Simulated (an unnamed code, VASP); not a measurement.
# Two plane-wave programs on LaO6

```
CELL_PARAMETERS angstrom
4.30246 0.00000 0.00000
0.00000 4.30246 0.00000
0.00000 0.00000 4.30246
ATOMIC_POSITIONS crystal
La 0.00000 0.00000 0.00000
O 0.79989 0.50000 0.50000
O 0.20011 0.50000 0.50000
O 0.50000 0.50000 0.79989
O 0.50000 0.50000 0.20011
O 0.50000 0.20011 0.50000
O 0.50000 0.79989 0.50000
```

Change from the starting cell: species swapped into the PrB6 type (Pm-3m, No. 221).

Alike in both runs: task relaxation of cell and atoms; functional PBE; k mesh 4 × 4 × 4; occupations gaussian, width 0.1 eV; no spin polarisation.

|  | VASP | unnamed code |
| --- | --- | --- |
| version | VASP 6.6.1 | unnamed code |
| potentials or method | VASP PAW PBE potentials, release 64 (La, O), cutoff 600 eV | scalar-relativistic, plane waves, PAW |
| valence electrons in the cell | 47 | 47 |

The unnamed code gave:

```
gap on the k mesh at the Fermi level, each at its own relaxed structure (eV) : none
relaxed volume (Å³/atom)                                                     : 14.65
relaxed cell length with the largest relative difference (Å)                 : 4.681
```

Estimate VASP's values.

gap on the k mesh at the Fermi level, each at its own relaxed structure (eV): none; relaxed volume (Å³/atom): 14.66; relaxed cell length with the largest relative difference (Å): 4.682.

A gap of «none» marks a metal or a gap that the smearing closes.

The k mesh is coarse, so the values compare programs but aren't converged. Spin-orbit coupling is off throughout. Noted on VASP's run: the volume moved by over 15 %.

How long it took:

|  | VASP | unnamed code |
| --- | --- | --- |
| wall time | not given | 27 s |
| run on | 1 core | 1 thread |
| processor | Intel Xeon 8259CL | Arm Neoverse V1 |
| launch command | `mpirun -np 1 vasp_std > vasp.out` | `dft run input.yaml --threads 1 --pin off --max-ram 2048MiB --backend cpu --events-out ev --progress --plain --runs-dir out` |

Each time is that of a single run on a host shared with other jobs, which can slow it. The unnamed code's time covers its whole relaxation, of 11 steps. The unnamed code was a development build. These times show the scale of the cost.
